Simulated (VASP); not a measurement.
## Ga4Si: relaxation of cell and atoms with PBE

Crystal: Ga4Si.

```
Ga Si
1.0
     3.06329    0.00000    0.00000
    -1.53165    2.65289    0.00000
     0.00000    0.00000    9.84997
Ga Si
4 1
Direct
  0.33333 0.66667 0.86586
  0.33333 0.66667 0.37680
  0.66667 0.33333 0.13414
  0.66667 0.33333 0.62320
  0.00000 0.00000 0.00000
```

The cell was generated, and may not be a known phase.

```
Program                : VASP 6.6.1
Task                   : relaxation of cell and atoms
Functional             : PBE
Potentials or basis    : VASP PAW PBE potentials, release 64 (Ga_d, Si)
Cutoff                 : 500 eV
k mesh                 : 6 × 6 × 2
Occupations            : gaussian, width 0.1 eV
Spin                   : no spin polarisation
Dipole correction      : no
Further INCAR settings : ALGO = Normal; EDIFF = 1e-07; IBRION = 2; EDIFFG = -0.04; NSW = 90; ISIF = 3
```

| Property | Result |
| --- | --- |
| Relaxed volume | 18.48 Å³/atom |
| Relaxed cell | a = 3.182 Å, b = 3.182 Å, c = 10.536 Å, α = 90.00°, β = 90.00°, γ = 120.00° |
| Space group after relaxing (to 0.1 Å) | P-3m1 (No. 164) |
| Energy gained by relaxing | 630.9 meV/atom |
| Ionic steps | 16 |
| Pressure after relaxing | 0.0 GPa |
| Largest force after relaxing | 0.021 eV/Å |
| Band gap on the k mesh | zero (bands 28 and 29 overlap by 6.65 eV) |

Forces in eV/Å, atoms in the order of the input:
```
Ga   0.000  0.000  0.018
Ga   0.000  0.000 -0.021
Ga   0.000  0.000 -0.018
Ga   0.000  0.000  0.021
Si   0.000  0.000  0.000
```

Stress tensor (GPa, compression positive):
```
-0.07  0.00  0.00
 0.00 -0.07  0.00
 0.00  0.00  0.02
```

Step by step:
```tsv
step	energy change (eV)	largest force (eV/Å)	pressure (GPa)	volume (Å³)
1	0.0000	5.6266	29.55	80.05
2	-2.3279	0.1063	-6.63	119.36
3	-2.6701	0.8712	-1.96	105.00
4	-2.6699	0.9140	-1.70	104.46
5	-2.7750	0.9173	-1.32	101.80
6	-2.9885	0.6614	1.10	94.08
7	-2.2227	2.1885	14.48	79.77
8	-2.9780	0.6818	2.06	92.58
9	-3.0501	0.5614	1.24	92.75
10	-3.0857	0.5709	0.46	93.00
11	-3.1128	0.4160	-0.16	93.53
12	-3.1409	0.1109	-1.28	94.68
13	-3.1536	0.0308	-0.30	92.85
14	-3.1541	0.0433	-0.05	92.43
15	-3.1541	0.0404	-0.10	92.47
16	-3.1544	0.0208	-0.04	92.41
```

Final structure:
```
Ga Si
1.0
     3.18238    0.00000    0.00000
    -1.59119    2.75602    0.00000
     0.00000    0.00000   10.53565
Ga Si
4 1
Direct
  0.33333 0.66667 0.82046
  0.33333 0.66667 0.38949
  0.66667 0.33333 0.17954
  0.66667 0.33333 0.61051
  0.00000 0.00000 0.00000
```

Levels at points of the mesh, in eV from the Fermi level:
| k point | band 24 | band 25 | band 26 | band 27 | band 28 | band 29 | band 30 | band 31 | band 32 | band 33 |
| --- | --- | --- | --- | --- | --- | --- | --- | --- | --- | --- |
| (0.00, 0.00, 0.00) | -6.28 | -5.71 | 0.42 | 1.18 | 4.65 | 4.65 | 6.70 | 6.70 | 8.08 | 8.34 |
| (0.50, 0.00, 0.00) | -5.26 | -4.56 | -4.49 | -1.40 | -1.36 | -0.93 | -0.15 | 1.38 | 4.03 | 4.29 |
| (0.00, 0.00, 0.50) | -8.38 | -3.19 | -2.63 | 4.65 | 4.65 | 4.88 | 5.20 | 6.81 | 6.81 | 7.51 |
| (0.50, 0.00, 0.50) | -5.23 | -3.67 | -3.58 | -3.19 | -2.75 | 1.40 | 1.46 | 1.79 | 2.14 | 2.50 |

Wall time 15 min on 1 thread of Intel Xeon 8259CL, on a shared host, peak memory 0.18 GiB.

Caveat: the k points lie up to 0.38 Å⁻¹ apart in the final cell, too coarse for converged energies and pressures of a metal; the volume moved by over 15 % at a fixed basis, so the end points are rough.
